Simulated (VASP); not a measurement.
# B2O (P-3m1) in VASP: notebook

B2O is run at these levels: PBE+D3(BJ); tasks: single point.

Everything below comes from runs of VASP 6.6.1. Logs are shortened: lines on timing, memory, paths and dates and some standing lists are left out, and cuts for length are marked.

## (1) The cell of the first run

The structure is trigonal, space group P-3m1 (No. 164). Conventional cell: a = 2.543 Å, b = 2.543 Å, c = 8.921 Å, α = 90.00°, β = 90.00°, γ = 120.00°. Within 2.1 Å of B (site symmetry 3m) lie 3 O at 1.55 Å and 1 B at 1.61 Å. Within 2.1 Å of B (site symmetry 3m) lie 3 B at 1.56 Å. Within 2.1 Å of O (site symmetry 3m) lie 3 B at 1.55 Å.

## (2) Single point, PBE+D3(BJ) (8.33 Å³/atom)

The input, INCAR:

```
ALGO     = Fast           # electronic algorithm
EDIFF    = 1E-6           # SCF threshold, eV
ENCUT    = 520            # plane-wave cutoff, eV
GGA      = PE             # functional
ISIF     = 2              # what is computed and relaxed
ISMEAR   = 0              # smearing method
IVDW     = 12             # dispersion correction
LASPH    = True           # aspherical terms in the spheres
LCHARG   = True           # write CHGCAR
LELF     = True           # ELF
LREAL    = False          # projectors in reciprocal space
LVHAR    = True         
LWAVE    = False          # write WAVECAR
NBANDS   = 21             # bands
NELM     = 100            # most SCF steps
PREC     = Accurate       # precision mode
SIGMA    = 0.15           # smearing width, eV
```

The input, KPOINTS:

```
k-points
0
Gamma
  21 21 6
```

The input, POSCAR:

```
B2O
1.0
    2.5429963661      0.0000000000      0.0000000000
   -1.2714981830      2.2022994547      0.0000000000
    0.0000000000      0.0000000000      8.9210855518
B O
4 2
Direct
    0.0000000000      0.0000000000      0.4099026039
    0.0000000000      0.0000000000      0.5900973961
    0.6666666667      0.3333333333      0.0293462865
    0.3333333333      0.6666666667      0.9706537135
    0.6666666667      0.3333333333      0.3525784977
    0.3333333333      0.6666666667      0.6474215023
```

Potentials or basis: VASP PAW PBE potentials, release 64 (B, O).

Command:

```
$ cat potpaw_PBE.64/B/POTCAR potpaw_PBE.64/O/POTCAR > POTCAR
$ mpirun -np 1 vasp_std > vasp.out
```

OUTCAR:

```text
EDIFF = 1E-6
   ENCUT = 520
   GGA = PE
   ISIF = 2
   ISMEAR = 0
   IVDW = 12
   LASPH = True
   LREAL = False
   NELM = 100
   PREC = Accurate
 IVDW          = 12

 ion  position               nearest neighbor table
   1  0.000  0.000  0.410-   5 1.55   5 1.55   5 1.55   2 1.61
   2  0.000  0.000  0.590-   6 1.55   6 1.55   6 1.55   1 1.61
   3  0.667  0.333  0.029-   4 1.56   4 1.56   4 1.56
   4  0.333  0.667  0.971-   3 1.56   3 1.56   3 1.56
   5  0.667  0.333  0.353-   1 1.55   1 1.55   1 1.55
   6  0.333  0.667  0.647-   2 1.55   2 1.55   2 1.55

  LATTYP: Found a hexagonal cell.
 ALAT       =     2.5429963661
 C/A-ratio  =     3.5081000000

  Lattice vectors:

 A1 = (   2.5429963661,   0.0000000000,   0.0000000000)
 A2 = (  -1.2714981830,   2.2022994547,   0.0000000000)
 A3 = (   0.0000000000,   0.0000000000,   8.9210855518)

Analysis of symmetry for initial positions (statically):
=====================================================================
 Subroutine PRICEL returns:
 Original cell was already a primitive cell.

 Routine SETGRP: Setting up the symmetry group for a
 hexagonal supercell.

 Subroutine GETGRP returns: Found 12 space group operations
 (whereof 12 operations were pure point group operations)
 out of a pool of 24 trial point group operations.

The static configuration has the point symmetry D_3d.

Analysis of symmetry for dynamics (positions and initial velocities):
=====================================================================
 Subroutine PRICEL returns:
 Original cell was already a primitive cell.

 Routine SETGRP: Setting up the symmetry group for a
 hexagonal supercell.

 Subroutine GETGRP returns: Found 12 space group operations
 (whereof 12 operations were pure point group operations)
 out of a pool of 24 trial point group operations.

The dynamic configuration has the point symmetry D_3d.

 Subroutine INISYM returns: Found 12 space group operations
 (whereof 12 operations are pure point group operations),
 and found     1 'primitive' translations

----------------------------------------------------------------------------------------

                                     Primitive cell

  volume of cell :      49.9620

  direct lattice vectors                    reciprocal lattice vectors
     2.542996366  0.000000000  0.000000000     0.393236897  0.227035428  0.000000000
    -1.271498183  2.202299455  0.000000000     0.000000000  0.454070857  0.000000000
     0.000000000  0.000000000  8.921085552     0.000000000  0.000000000  0.112093982

  length of vectors
     2.542996366  2.542996366  8.921085552     0.454070857  0.454070857  0.112093982

  position of ions in fractional coordinates (direct lattice)
     0.000000000  0.000000000  0.409902604
     0.000000000  0.000000000  0.590097396
     0.666666667  0.333333333  0.029346287
     0.333333333  0.666666667  0.970653713
     0.666666667  0.333333333  0.352578498
     0.333333333  0.666666667  0.647421502

  ion indices of the primitive-cell ions
   primitive index   ion index
                 1           1
                 2           2
                 3           3
                 4           4
                 5           5
                 6           6

----------------------------------------------------------------------------------------

 KPOINTS: k-points

Automatic generation of k-mesh.
 Grid dimensions read from file:
 generate k-points for:   21   21    6

 Generating k-lattice:

  Cartesian coordinates                     Fractional coordinates (reciprocal lattice)
     0.018725567  0.010811211  0.000000000     0.047619048  0.000000000  0.000000000
     0.000000000  0.021622422  0.000000000     0.000000000  0.047619048  0.000000000
     0.000000000  0.000000000  0.018682330     0.000000000  0.000000000  0.166666667

  Length of vectors
     0.021622422  0.021622422  0.018682330

  Shift w.r.t. Gamma in fractional coordinates (k-lattice)
     0.000000000  0.000000000  0.000000000

 Subroutine IBZKPT returns following result:
 ===========================================

 Found    266 irreducible k-points:

 Following reciprocal coordinates:
            Coordinates               Weight
  0.000000  0.000000  0.000000      1.000000
  0.047619  0.000000  0.000000      6.000000
  0.095238  0.000000  0.000000      6.000000
  0.142857  0.000000  0.000000      6.000000
  0.190476  0.000000  0.000000      6.000000
  0.238095  0.000000  0.000000      6.000000
[... 16 lines left out ...]
  0.142857  0.095238  0.000000     12.000000
  0.190476  0.095238  0.000000     12.000000
 [... further k-points ...]
   k-points           NKPTS =    266   k-points in BZ     NKDIM =    266   number of bands    NBANDS=     21
   number of dos      NEDOS =    301   number of ions     NIONS =      6
   total plane-waves  NPLWV =  28000
   dimension x,y,z NGX =    20 NGY =   20 NGZ =   70
   dimension x,y,z NGXF=    40 NGYF=   40 NGZF=  140
[... 29 lines left out ...]
   EFERMI_NEDOS =   21; number of points for ismear=-14 and -15
   IALGO  =     68    algorithm
   IMIX   =      4    mixing-type and parameters
     AMIX     =   0.40;   BMIX     =  1.00
     AMIX_MAG =   1.60;   BMIX_MAG =  1.00
  volume/ion in A,a.u.               =       8.33        56.19
  Fermi-wavevector in a.u.,A,eV,Ry     =   1.282130  2.422874 22.366028  1.643857
  Thomas-Fermi vector in A             =   2.414459
   LORBIT       =      0    0 simple, 1 ext, 2 COOP (PROOUT), +10 PAW based schemes
   GGA     = PE    functional components
   LHFCALC =     F    Hartree Fock is set to
   AEXX    =    0.0000 exact exchange contribution
   IVDW    =    12    specifies the selected vdW correction
   LEPSILON=     F    determine dielectric tensor
   LRPA    =     F    only Hartree local field effects (RPA)
 non-spin polarized calculation
 RMM-DIIS sequential band-by-band and
 Gauss-broadening in eV      SIGMA  =   0.15
  energy-cutoff  :      520.00
  volume of cell :       49.96
 maximum number of plane-waves:      1366
   NGX =  9   NGY =  9   NGZ = 33

 number of electron      23.9999994 magnetization

 Free energy of the ion-electron system (eV)
  ---------------------------------------------------
  ext. energy  EPLUGINS =         0.00000000
  ---------------------------------------------------
  free energy    TOTEN  =       -39.24879298 eV

  energy without entropy =      -39.23641431  energy(sigma->0) =      -39.24260364

 E-fermi :   5.2019     XC(G=0): -10.6770

 val. band max:        5.1901401205   @ k =   0.1429   0.1429   0.5000
 cond. band min:       5.2177289069   @ k =   0.3810   0.0476   0.3333
 fundamental gap:      0.0275887864
 Fermi energy:         5.2019280267

 k-point     1 :       0.0000    0.0000    0.0000
  band No.  band energies     occupation
      1     -19.6127      2.00000
      2     -18.8088      2.00000
      3      -7.7402      2.00000
      4      -6.3631      2.00000
      5      -1.9146      2.00000
      6      -1.0546      2.00000
[... 13 lines left out ...]
     20      16.8881      0.00000
     21      16.8881      0.00000

 k-point     2 :       0.0476    0.0000    0.0000
  band No.  band energies     occupation
      1     -19.5760      2.00000
      2     -18.7759      2.00000
      3      -7.6892      2.00000
      4      -6.3167      2.00000
      5      -1.9039      2.00000
      6      -1.2625      2.00000
[... 13 lines left out ...]
     20      16.9194      0.00000
     21      17.1136      0.00000

 k-point     3 :       0.0952    0.0000    0.0000
  band No.  band energies     occupation
      1     -19.4667      2.00000
      2     -18.6782      2.00000
      3      -7.5365      2.00000
      4      -6.1802      2.00000
      5      -1.9875      2.00000
      6      -1.7632      2.00000
[... 13 lines left out ...]
     20      16.9562      0.00000
     21      17.7290      0.00000
[... 457 lines left out ...]
 k-point    23 :       0.1429    0.0952    0.0000
  band No.  band energies     occupation
      1     -18.9476      2.00000
      2     -18.2226      2.00000
      3      -6.7759      2.00000
      4      -5.5960      2.00000
      5      -3.6334      2.00000
      6      -3.4024      2.00000
[... 13 lines left out ...]
     20      17.0595      0.00000
     21      19.1275      0.00000

 k-point    24 :       0.1905    0.0952    0.0000
  band No.  band energies     occupation
      1     -18.6600      2.00000
      2     -17.9778      2.00000
      3      -6.3227      2.00000
      4      -5.4538      2.00000
      5      -4.4590      2.00000
      6      -3.8971      2.00000
[... 13 lines left out ...]
     20      16.0899      0.00000
     21      16.6701      0.00000

 [... further k-points ...]

------------------------ aborting loop because EDIFF is reached ----------------------------------------

 Edisp (eV)   -0.87018

 E8    (eV) :    -0.2662

  FORCE on cell =-STRESS in cart. coord.  units (eV):
  Direction    XX          YY          ZZ          XY          YZ          ZX
  --------------------------------------------------------------------------------------
  -------------------------------------------------------------------------------------
  Total       2.34340     2.34340     6.30087     0.00000    -0.00000    -0.00000
  in kB      75.14781    75.14781   202.05585     0.00000    -0.00000    -0.00000
  external pressure =      117.45 kB  Pullay stress =        0.00 kB

 VOLUME and BASIS-vectors are now :
 -----------------------------------------------------------------------------
  energy-cutoff  :      520.00
  volume of cell :       49.96
      direct lattice vectors                 reciprocal lattice vectors
     2.542996366  0.000000000  0.000000000     0.393236897  0.227035428  0.000000000
    -1.271498183  2.202299455  0.000000000     0.000000000  0.454070857  0.000000000
     0.000000000  0.000000000  8.921085552     0.000000000  0.000000000  0.112093982

 POSITION                                       TOTAL-FORCE (eV/Angst)
 -----------------------------------------------------------------------------------
      0.00000      0.00000      3.65678         0.000000      0.000000     -1.659593
      0.00000      0.00000      5.26431         0.000000     -0.000000      1.659593
      1.27150      0.73410      0.26180         0.000000     -0.000000      0.196930
     -0.00000      1.46820      8.65928         0.000000      0.000000     -0.196930
      1.27150      0.73410      3.14538        -0.000000      0.000000     -1.117066
     -0.00000      1.46820      5.77570        -0.000000     -0.000000      1.117066
 -----------------------------------------------------------------------------------
    total drift:                                0.000000     -0.000000      0.000000

  FREE ENERGIE OF THE ION-ELECTRON SYSTEM (eV)
  ---------------------------------------------------
  free  energy   TOTEN  =       -40.1189772716 eV

  energy  without entropy=      -40.1065986017  energy(sigma->0) =      -40.11278794
```

Run time: 9.6 min. Hardware: 1 thread of Oxide Virtual Turin-like, shared host; peak memory 0.31 GiB.

Results:

| Quantity | Value |
| --- | --- |
| Free energy | -40.1190 eV |
| Pressure | 11.7 GPa |
| Largest force | 1.660 eV/Å |
| Band gap on the k mesh | zero (bands 12 and 13 overlap by 4.40 eV) |
| Dispersion energy per atom | -0.145 eV |

Forces in eV/Å, atoms in the order of the input:
```
B    0.000  0.000 -1.660
B    0.000  0.000  1.660
B    0.000  0.000  0.197
B    0.000  0.000 -0.197
O    0.000  0.000 -1.117
O    0.000  0.000  1.117
```

Stress tensor (GPa, compression positive):
```
 7.51  0.00  0.00
 0.00  7.51  0.00
 0.00  0.00 20.21
```

Caveat: the stress differs along the axes, from 8 to 20 GPa; forces of over 1 eV/Å act on the atoms, so gaps and moduli don't describe the material at rest.

## (3) Single point, PBE+D3(BJ) (8.33 Å³/atom)

The input, INCAR:

```
SYSTEM = B2O
ALGO = Fast
EDIFF = 1E-6
ENCUT = 520
GGA = PE
ISIF = 2
ISMEAR = 0
IVDW = 12
LASPH = .TRUE.
LCHARG = .FALSE.
LREAL = .FALSE.
LWAVE = .FALSE.
NBANDS = 21
NELM = 100
PREC = Accurate
SIGMA = 0.15
```

The input, KPOINTS:

```
k-points
0
G
  21 21 6
  0 0 0
```

Edit POSCAR of step 2 so:

```diff
@@ -2,5 +2,5 @@
 1.0
-    2.5429963661      0.0000000000      0.0000000000
-   -1.2714981830      2.2022994547      0.0000000000
-    0.0000000000      0.0000000000      8.9210855518
+    2.4102975303      0.0000000000      0.0000000000
+   -1.2051487652      2.0873788919      0.0000000000
+    0.0000000000      0.0000000000      9.9304258249
 B O
```

Potentials or basis: VASP PAW PBE potentials, release 64 (B, O).

Command:

```
$ cat potpaw_PBE.64/B/POTCAR potpaw_PBE.64/O/POTCAR > POTCAR
$ mpirun -np 1 vasp_std > vasp.out
```

Run time: 8.2 min. Hardware: 1 thread of Oxide Virtual Turin-like, shared host; peak memory 0.31 GiB.

The run converged. Its results:

| Quantity | Value |
| --- | --- |
| Free energy | -39.7738 eV |
| Pressure | 25.1 GPa |
| Largest force | 2.208 eV/Å |
| Band gap on the k mesh | zero (bands 12 and 13 overlap by 3.61 eV) |
| Dispersion energy per atom | -0.144 eV |

Forces in eV/Å, atoms in the order of the input:
```
B    0.000  0.000  0.667
B    0.000  0.000 -0.667
B    0.000  0.000  2.208
B    0.000  0.000 -2.208
O    0.000  0.000 -0.373
O    0.000  0.000  0.373
```

Stress tensor (GPa, compression positive):
```
36.28  0.00  0.00
 0.00 36.28  0.00
 0.00  0.00  2.87
```

Levels at points of the mesh, in eV from the Fermi level:
```
           k point  band 10  band 11  band 12  band 13  band 14  band 15
(0.00, 0.00, 0.00)    -5.62    -2.95     2.65     4.34     4.34     5.83
(0.00, 0.00, 0.50)    -5.91    -2.65     2.33     4.34     4.34     6.28
```

Caveat: the stress differs along the axes, from 3 to 36 GPa; forces of over 1 eV/Å act on the atoms, so gaps and moduli don't describe the material at rest.

## (4) Single point, PBE+D3(BJ) (8.69 Å³/atom)

This run uses another cell than the first one, of 8.69 Å³/atom.

The input, INCAR:

```
SYSTEM = B2O
PREC = Accurate ; ENCUT = 520
EDIFF = 1E-6 ; ISMEAR = 0
SIGMA = 0.15 ; LREAL = .FALSE.
LASPH = .TRUE. ; NELM = 100
ALGO = Fast ; ISIF = 2
LWAVE = .FALSE. ; LCHARG = .FALSE.
GGA = PE ; IVDW = 12
NBANDS = 21
```

The input, KPOINTS:

```
Automatic mesh
0
G
  21 21 6
  0 0 0
```

Edit POSCAR of step 3 so:

```diff
@@ -2,5 +2,5 @@
 1.0
-    2.4102975303      0.0000000000      0.0000000000
-   -1.2051487652      2.0873788919      0.0000000000
-    0.0000000000      0.0000000000      9.9304258249
+    2.4777976768      0.0000000000      0.0000000000
+   -1.2388988384      2.1458357335      0.0000000000
+    0.0000000000      0.0000000000      9.8063798655
 B O
```

Command:

```
$ cat potpaw_PBE.64/B/POTCAR potpaw_PBE.64/O/POTCAR > POTCAR
$ mpirun -np 1 vasp_std > vasp.out
```

Wall time 8 min (1 thread of Oxide Virtual Turin-like, shared host); peak memory 0.32 GiB.

The run converged. Its results:

```yaml
Free_energy: -40.2241 eV
Pressure: 11.1 GPa
Largest_force: 1.001 eV/Å
Band_gap_on_the_k_mesh: zero (bands 12 and 13 overlap by 4.05 eV)
Dispersion_energy_per_atom: -0.138 eV
```

Forces in eV/Å, atoms in the order of the input:
```
B    0.000  0.000  0.305
B    0.000  0.000 -0.305
B    0.000  0.000  1.001
B    0.000  0.000 -1.001
O    0.000  0.000 -0.152
O    0.000  0.000  0.152
```

Stress tensor (GPa, compression positive):
```
16.20  0.00  0.00
 0.00 16.20  0.00
 0.00  0.00  0.89
```

Levels at points of the mesh, in eV from the Fermi level:
| k point | band 8 | band 9 | band 10 | band 11 | band 12 | band 13 | band 14 | band 15 | band 16 | band 17 |
| --- | --- | --- | --- | --- | --- | --- | --- | --- | --- | --- |
| (0.00, 0.00, 0.00) | -5.96 | -5.96 | -5.03 | -2.55 | 3.11 | 4.00 | 4.00 | 5.04 | 5.90 | 6.43 |
| (0.00, 0.00, 0.50) | -5.96 | -5.96 | -5.37 | -2.22 | 2.78 | 4.00 | 4.00 | 5.43 | 5.67 | 6.43 |

Caveat: the stress differs along the axes, from 1 to 16 GPa; forces of over 1 eV/Å act on the atoms, so gaps and moduli don't describe the material at rest.

## (5) Single point, PBE+D3(BJ) (8.69 Å³/atom)

This run uses another cell than the first one, of 8.69 Å³/atom.

The input, INCAR:

```
SYSTEM = B2O
PREC     = Accurate       ! precision mode
ENCUT    = 520            ! plane-wave cutoff, eV
EDIFF    = 1E-6           ! SCF threshold, eV
ISMEAR   = 0              ! smearing method
SIGMA    = 0.15           ! smearing width, eV
LREAL    = .False.        ! projectors in reciprocal space
LASPH    = .True.         ! aspherical terms in the spheres
NELM     = 80             ! most SCF steps
ALGO     = Fast           ! electronic algorithm
ISIF     = 2              ! what is computed and relaxed
LWAVE    = .False.        ! write WAVECAR
LCHARG   = .False.        ! write CHGCAR
GGA      = PE             ! functional
IVDW     = 12             ! dispersion correction
NBANDS   = 21             ! bands
```

The input, KPOINTS:

```
regular mesh
0
Gamma
  21 21 6
  0 0 0
```

Edit POSCAR of step 4 so:

```diff
@@ -2,5 +2,5 @@
 1.0
-    2.4777976768      0.0000000000      0.0000000000
-   -1.2388988384      2.1458357335      0.0000000000
-    0.0000000000      0.0000000000      9.8063798655
+    2.5450903762      0.0000000000      0.0000000000
+   -1.2725451881      2.2041129208      0.0000000000
+    0.0000000000      0.0000000000      9.2946700540
 B O
```

Command:

```
$ cat potpaw_PBE.64/B/POTCAR potpaw_PBE.64/O/POTCAR > POTCAR
$ mpirun -np 1 vasp_std > vasp.out
```

It took 6.6 min on 1 thread of Oxide Virtual Turin-like, shared host; peak memory 0.31 GiB.

Results (log left out):

| Property | Result |
| --- | --- |
| Free energy | -40.3119 eV |
| Pressure | 5.3 GPa |
| Largest force | 0.658 eV/Å |
| Band gap on the k mesh | zero (bands 12 and 13 overlap by 4.48 eV) |
| Dispersion energy per atom | -0.139 eV |

Forces in eV/Å, atoms in the order of the input:
```
B    0.000  0.000 -0.658
B    0.000  0.000  0.658
B    0.000  0.000  0.069
B    0.000  0.000 -0.069
O    0.000  0.000 -0.557
O    0.000  0.000  0.557
```

Stress tensor (GPa, compression positive):
```
3.51 0.00 0.00
0.00 3.51 0.00
0.00 0.00 8.80
```

Levels at points of the mesh, in eV from the Fermi level:
| k point | band 10 | band 11 | band 12 | band 13 | band 14 | band 15 |
| --- | --- | --- | --- | --- | --- | --- |
| (0.00, 0.00, 0.00) | -4.33 | -2.08 | 3.64 | 3.64 | 3.80 | 4.32 |
| (0.00, 0.00, 0.50) | -4.90 | -1.62 | 3.35 | 3.64 | 3.64 | 4.92 |

Caveat: the stress differs along the axes, from 4 to 9 GPa.

## (6) The runs side by side

| cell | gap on the mesh (eV) | pressure (GPa) | largest force (eV/Å) |
| --- | --- | --- | --- |
| a = 2.543, b = 2.543, c = 8.921 Å, angles 90.0, 90.0, 120.0°, 6 atoms | none | 11.7 | 1.66 |
| a = 2.410, b = 2.410, c = 9.930 Å, angles 90.0, 90.0, 120.0°, 6 atoms | none | 25.1 | 2.21 |
| a = 2.478, b = 2.478, c = 9.806 Å, angles 90.0, 90.0, 120.0°, 6 atoms | none | 11.1 | 1.00 |
| a = 2.545, b = 2.545, c = 9.295 Å, angles 90.0, 90.0, 120.0°, 6 atoms | none | 5.3 | 0.66 |

Alike in all rows: task single point; level PBE+D3(BJ); potentials or basis VASP PAW PBE potentials, release 64 (B, O); no spin polarisation; k mesh 21 × 21 × 6; cutoff (eV) 520; smearing gaussian 0.15 eV.

Caveats: forces of over 1 eV/Å act on the atoms, so gaps and moduli don't describe the material at rest (at least some runs); the stress differs along the axes, from 8 to 20 GPa (at least some runs); the stress differs along the axes, from 3 to 36 GPa (at least some runs); the stress differs along the axes, from 1 to 16 GPa (at least some runs); the stress differs along the axes, from 4 to 9 GPa (at least some runs).

Total energies depend on the potentials used, so only differences within one code and one set of settings carry meaning.

The gap in the log of VASP goes by the Fermi energy; the results here count the filled bands.